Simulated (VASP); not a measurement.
# Cd in VASP: notebook

Runs on Cd. Level: PBE. Tasks: single point.

Everything below comes from runs of VASP 6.6.1. Logs are shortened: lines on timing, memory, paths and dates and some standing lists are left out, and cuts for length are marked.

**1. The cell of the first run**

Symmetry: P6_3/mmc, No. 194, hexagonal system. The conventional cell has a = 3.093 Å, b = 3.093 Å, c = 10.431 Å, α = 90.00°, β = 90.00°, γ = 120.00°. Cd (site symmetry -6m2) has 12 Cd at 3.09 to 3.16 Å within 4.1 Å. Within 4.1 Å of Cd (site symmetry -3m) lie 12 Cd at 3.09 to 3.16 Å.

**2. Single point, PBE**

The input, INCAR:

```
PREC = Accurate ; ENCUT = 520
EDIFF = 1E-6 ; ISMEAR = -1
SIGMA = 0.05 ; LREAL = False
LASPH = True ; NELM = 80
ALGO = Normal ; ISIF = 2
LWAVE = False ; LCHARG = False
GGA = PE ; NBANDS = 32
```

The input, KPOINTS:

```
Automatic mesh
0
Gamma
  10 10 3
```

The input, POSCAR:

```
Cd
1.0
    3.0930676374      0.0000000000      0.0000000000
   -1.5465338187      2.6786751496      0.0000000000
    0.0000000000      0.0000000000     10.4307369600
Cd
4
Direct
    0.6666666667      0.3333333333      0.7500000000
    0.0000000000      0.0000000000      0.5000000000
    0.3333333333      0.6666666667      0.2500000000
    0.0000000000      0.0000000000      0.0000000000
```

Potentials or basis: VASP PAW PBE potentials, release 64 (Cd).

On the command line:

```
$ cat potpaw_PBE.64/Cd/POTCAR > POTCAR
$ mpirun -np 1 vasp_std > vasp.out
```

OUTCAR:

```text
PREC = Accurate
   ENCUT = 520
   EDIFF = 1E-6
   ISMEAR = -1
   LREAL = False
   LASPH = True
   NELM = 80
   ISIF = 2
   GGA = PE

 ion  position               nearest neighbor table
   1  0.667  0.333  0.750-   2 3.16   4 3.16   2 3.16   4 3.16   2 3.16   4 3.16
   2  0.000  0.000  0.500-   1 3.16   3 3.16   3 3.16   1 3.16   1 3.16   3 3.16
   3  0.333  0.667  0.250-   2 3.16   4 3.16   2 3.16   4 3.16   2 3.16   4 3.16
   4  0.000  0.000  0.000-   1 3.16   3 3.16   3 3.16   1 3.16   1 3.16   3 3.16

  LATTYP: Found a hexagonal cell.
 ALAT       =     3.0930676374
 C/A-ratio  =     3.3722951396

  Lattice vectors:

 A1 = (   3.0930676374,   0.0000000000,   0.0000000000)
 A2 = (  -1.5465338187,   2.6786751496,   0.0000000000)
 A3 = (   0.0000000000,   0.0000000000,  10.4307369600)

Analysis of symmetry for initial positions (statically):
=====================================================================
 Subroutine PRICEL returns:
 Original cell was already a primitive cell.

 Routine SETGRP: Setting up the symmetry group for a
 hexagonal supercell.

 Subroutine GETGRP returns: Found 24 space group operations
 (whereof 12 operations were pure point group operations)
 out of a pool of 24 trial point group operations.

The static configuration has the point symmetry D_3d.
 The point group associated with its full space group is D_6h.

Analysis of symmetry for dynamics (positions and initial velocities):
=====================================================================
 Subroutine PRICEL returns:
 Original cell was already a primitive cell.

 Routine SETGRP: Setting up the symmetry group for a
 hexagonal supercell.

 Subroutine GETGRP returns: Found 24 space group operations
 (whereof 12 operations were pure point group operations)
 out of a pool of 24 trial point group operations.

The dynamic configuration has the point symmetry D_3d.
 The point group associated with its full space group is D_6h.

 Subroutine INISYM returns: Found 24 space group operations
 (whereof 12 operations are pure point group operations),
 and found     1 'primitive' translations

----------------------------------------------------------------------------------------

                                     Primitive cell

  volume of cell :      86.4220

  direct lattice vectors                    reciprocal lattice vectors
     3.093067637  0.000000000  0.000000000     0.323303632  0.186659439  0.000000000
[... 90 lines left out ...]
   EDIFF  = 0.1E-05   stopping-criterion for ELM
   LREAL  =      F    real-space projection
   EDIFFG = 0.1E-04   stopping-criterion for IOM
   NSW    =      0    number of steps for IOM
   IBRION =     -1    ionic relax: 0-MD 1-quasi-New 2-CG
   NFREE  =      0    steps in history (QN), initial steepest desc. (CG)
   ISIF   =      2    stress and relaxation
   ISYM   =      2    0-nonsym 1-usesym 2-fastsym
   POTIM  = 0.5000    time-step for ionic-motion
   TEBEG  =    0.0;   TEEND  =   0.0 temperature during run
   PSTRESS=    0.0 pullay stress
   NELECT =      48.0000    total number of electrons
   NUPDOWN=      -1.0000    fix difference up-down
   EMIN   =  10.00;   EMAX   =-10.00  energy-range for DOS
   EFERMI =   0.00;   METHOD = LEGACY
   ISMEAR =    -1;   SIGMA  =   0.05  broadening in eV -4-tet -1-fermi 0-gaus
   EFERMI_NEDOS =   21; number of points for ismear=-14 and -15
   IALGO  =     38    algorithm
   IMIX   =      4    mixing-type and parameters
     AMIX     =   0.40;   BMIX     =  1.00
     AMIX_MAG =   1.60;   BMIX_MAG =  1.00
  volume/ion in A,a.u.               =      21.61       145.80
  Fermi-wavevector in a.u.,A,eV,Ry     =   1.345696  2.542997 24.638774  1.810899
  Thomas-Fermi vector in A             =   2.473588
   LORBIT       =      0    0 simple, 1 ext, 2 COOP (PROOUT), +10 PAW based schemes
   GGA     = PE    functional components
   LHFCALC =     F    Hartree Fock is set to
   AEXX    =    0.0000 exact exchange contribution
   IVDW    =     0    specifies the selected vdW correction
   LEPSILON=     F    determine dielectric tensor
   LRPA    =     F    only Hartree local field effects (RPA)
 non-spin polarized calculation
  energy-cutoff  :      520.00
  volume of cell :       86.42
 maximum number of plane-waves:      2342
 NGX is ok and might be reduce to    24

 number of electron      48.0000039 magnetization

 Free energy of the ion-electron system (eV)
  ---------------------------------------------------
  ext. energy  EPLUGINS =         0.00000000
  ---------------------------------------------------
  free energy    TOTEN  =        -2.92179991 eV

  energy without entropy =       -2.90762873  energy(sigma->0) =       -2.91471432

 E-fermi :   3.1697     XC(G=0): -11.0414

 val. band max:        3.1677503165   @ k =   0.0000   0.0000   0.3333
 cond. band min:       3.2079667492   @ k =   0.4000   0.2000   0.0000
 fundamental gap:      0.0402164327
 Fermi energy:         3.1697110776

 k-point     1 :       0.0000    0.0000    0.0000
  band No.  band energies     occupation
      1      -6.7804      2.00000
      2      -6.5692      2.00000
      3      -6.5348      2.00000
      4      -6.3270      2.00000
      5      -6.2571      2.00000
      6      -6.2571      2.00000
[... 829 lines left out ...]
     31       9.2255      0.00000
     32       9.6465      0.00000

 [... further k-points ...]

------------------------ aborting loop because EDIFF is reached ----------------------------------------

  FORCE on cell =-STRESS in cart. coord.  units (eV):
  Direction    XX          YY          ZZ          XY          YZ          ZX
  --------------------------------------------------------------------------------------
  -------------------------------------------------------------------------------------
  Total        1.6407861      1.6407861      1.5478418     -0.0000000      0.0000000      0.0000000
  in kB       30.4185204     30.4185204     28.6954271     -0.0000000      0.0000000      0.0000000
  external PRESSURE =      29.8441560 kB  Pullay stress =       0.0000000 kB

 VOLUME and BASIS-vectors are now :
 -----------------------------------------------------------------------------
  energy-cutoff  :      520.00
  volume of cell :       86.42
      direct lattice vectors                 reciprocal lattice vectors
     3.093067637  0.000000000  0.000000000     0.323303632  0.186659439  0.000000000
    -1.546533819  2.678675150  0.000000000     0.000000000  0.373318877  0.000000000
     0.000000000  0.000000000 10.430736960     0.000000000  0.000000000  0.095870503

 POSITION                                       TOTAL-FORCE (eV/Angst)
 -----------------------------------------------------------------------------------
      1.54653      0.89289      7.82305         0.000000      0.000000     -0.000000
      0.00000      0.00000      5.21537        -0.000000      0.000000     -0.000000
     -0.00000      1.78578      2.60768        -0.000000      0.000000      0.000000
      0.00000      0.00000      0.00000        -0.000000      0.000000     -0.000000
 -----------------------------------------------------------------------------------
    total drift:                               -0.000000      0.000000     -0.000000

  FREE ENERGIE OF THE ION-ELECTRON SYSTEM (eV)
  ---------------------------------------------------
  free  energy   TOTEN  =        -2.9217999114 eV

  energy  without entropy=       -2.9076287272  energy(sigma->0) =       -2.91471432
```

OSZICAR:

```text
N       E                     dE             d eps       ncg     rms          rms(c)
DAV:   1     0.398235127994E+03    0.39824E+03   -0.25589E+04  1792   0.151E+03
DAV:   2     0.789416164955E+01   -0.39034E+03   -0.37248E+03  1848   0.408E+02
DAV:   3    -0.307967984571E+01   -0.10974E+02   -0.10906E+02  2072   0.800E+01
DAV:   4    -0.311080442324E+01   -0.31125E-01   -0.31120E-01  1904   0.375E+00
DAV:   5    -0.311088799866E+01   -0.83575E-04   -0.83575E-04  2136   0.186E-01    0.641E+00
DAV:   6    -0.292961459928E+01    0.18127E+00   -0.51391E-01  1944   0.674E+00    0.510E+00
DAV:   7    -0.292148231844E+01    0.81323E-02   -0.73761E-02  2016   0.203E+00    0.204E+00
DAV:   8    -0.292165091555E+01   -0.16860E-03   -0.89099E-03  1888   0.987E-01    0.154E-01
DAV:   9    -0.292171651093E+01   -0.65595E-04   -0.33748E-05  2192   0.511E-02    0.506E-02
DAV:  10    -0.292180022420E+01   -0.83713E-04   -0.64077E-05  1920   0.660E-02    0.665E-03
DAV:  11    -0.292179991137E+01    0.31283E-06   -0.38776E-07  1360   0.546E-03
   1 F= -.29217999E+01 E0= -.29147143E+01  d E =-.141712E-01
```

stdout:

```text
POSCAR found type information on POSCAR Cd
 POSCAR found :  1 types and       4 ions
 scaLAPACK will be used
 LDA part: xc-table for (Slater+PW92), standard interpolation
 POSCAR, INCAR and KPOINTS ok, starting setup
 FFT: planning ... GRIDC
 FFT: planning ... GRID_SOFT
 FFT: planning ... GRID
 WAVECAR not read
 entering main loop
```

Wall time 86 s (1 thread of Intel Xeon 8259CL, shared host); peak memory 0.22 GiB.

Results:

```yaml
Free_energy: -2.9218 eV
Pressure: 3.0 GPa
Band_gap_on_the_k_mesh: zero (bands 24 and 25 overlap by 2.57 eV)
```

Levels at points of the mesh, in eV from the Fermi level:
```tsv
k point	band 20	band 21	band 22	band 23	band 24	band 25	band 26	band 27	band 28	band 29
(0.00, 0.00, 0.00)	-8.62	-8.62	-7.41	-7.39	-2.78	-1.95	5.44	5.44	12.85	12.85
(0.50, 0.00, 0.00)	-8.49	-2.83	-2.67	-1.83	-1.79	-0.61	-0.50	2.70	3.26	3.46
```

**3. Single point, PBE**

This run uses another cell than the first one, of 22.04 Å³/atom.

The input, INCAR:

```
SYSTEM = Cd
PREC = Accurate
ENCUT = 520
EDIFF = 1E-6
ISMEAR = -1
SIGMA = 0.05
LREAL = .FALSE.
LASPH = .TRUE.
NELM = 100
ALGO = Fast
ISIF = 2
LWAVE = .FALSE.
LCHARG = .FALSE.
GGA = PE
NBANDS = 32
```

The input, KPOINTS:

```
regular mesh
0
G
  10 10 3
  0 0 0
```

The input, POSCAR:

```
Cd
1.0
    3.1135521260      0.0000000000      0.0000000000
   -1.5567760630      2.6964152371      0.0000000000
    0.0000000000      0.0000000000     10.4998167014
Cd
4
Direct
    0.6666666667      0.3333333333      0.7500000000
    0.0000000000      0.0000000000      0.5000000000
    0.3333333333      0.6666666667      0.2500000000
    0.0000000000      0.0000000000      0.0000000000
```

Potentials or basis: VASP PAW PBE potentials, release 64 (Cd).

On the command line:

```
$ cat potpaw_PBE.64/Cd/POTCAR > POTCAR
$ mpirun -np 1 vasp_std > vasp.out
```

Wall time 99 s (1 thread of Intel Xeon 8259CL, shared host); peak memory 0.23 GiB.

Results (log left out):

- Free energy: -2.9481 eV
- Pressure: 1.9 GPa
- Band gap on the k mesh: zero (bands 24 and 25 overlap by 2.58 eV)

Stress tensor (GPa, compression positive):
```
1.96 0.00 0.00
0.00 1.96 0.00
0.00 0.00 1.77
```

Levels at points of the mesh, in eV from the Fermi level:
| k point | band 20 | band 21 | band 22 | band 23 | band 24 | band 25 | band 26 | band 27 | band 28 | band 29 |
| --- | --- | --- | --- | --- | --- | --- | --- | --- | --- | --- |
| (0.00, 0.00, 0.00) | -8.59 | -8.59 | -7.29 | -7.27 | -2.69 | -1.97 | 5.37 | 5.37 | 12.67 | 12.67 |
| (0.50, 0.00, 0.00) | -8.46 | -2.76 | -2.63 | -1.78 | -1.72 | -0.64 | -0.52 | 2.66 | 3.18 | 3.44 |

(Part 1 of 2 ends here.)

The gap in the log of VASP goes by the Fermi energy; the results here count the filled bands.